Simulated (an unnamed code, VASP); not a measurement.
## ZrB3 in VASP and in the unnamed code

```
Zr B
1.0
    -1.63718    1.63718    3.90151
     1.63718   -1.63718    3.90151
     1.63718    1.63718   -3.90151
Zr B
1 3
Cartesian
  0.0000 0.0000 0.0000
  0.0000 0.0000 3.9015
  0.0000 1.6372 1.9508
  1.6372 0.0000 1.9508
```

Alike in both runs: functional r2SCAN; k mesh 18 × 18 × 18; occupations gaussian, width 0.1 eV; no spin polarisation.

The unnamed code relaxed the structure, and its values are those at the end. VASP's run is a single point on that final structure, the one shown.

|  | VASP | unnamed code |
| --- | --- | --- |
| version | VASP 6.6.1 | unnamed code |
| potentials or method | VASP PAW PBE potentials, release 64 (Zr_sv, B) | scalar-relativistic, plane waves, PAW |
| plane-wave cutoff (eV) | 550 | 500 |
| valence electrons in the cell | 21 | 21 |

The unnamed code gave:

```
gap on the k mesh at the Fermi level (eV) : none
pressure (GPa)                            : 0.0
```

Task: Estimate VASP's values.

Result: gap on the k mesh at the Fermi level (eV): none; pressure (GPa): 0.1.

VASP's potentials were made for PBE, not for r2SCAN. A gap of «none» marks a metal or a gap that the smearing closes.

Run times:

|  | VASP | unnamed code |
| --- | --- | --- |
| wall time | not given | 99 s |
| run on | 1 core | 1 thread |
| processor | Intel Xeon 6975P-C (Granite Rapids) | Intel Xeon 6975P-C (Granite Rapids) |
| launch command | `mpirun -np 1 vasp_std > vasp.out` | `dft run input.yaml --threads 1 --pin off --max-ram 2560MiB --backend cpu --events-out ev --progress --plain --runs-dir out` |

Each time is that of a single run on a shared host, so it is rough. The unnamed code's time covers its whole relaxation, of 5 steps. The unnamed code was a development build.
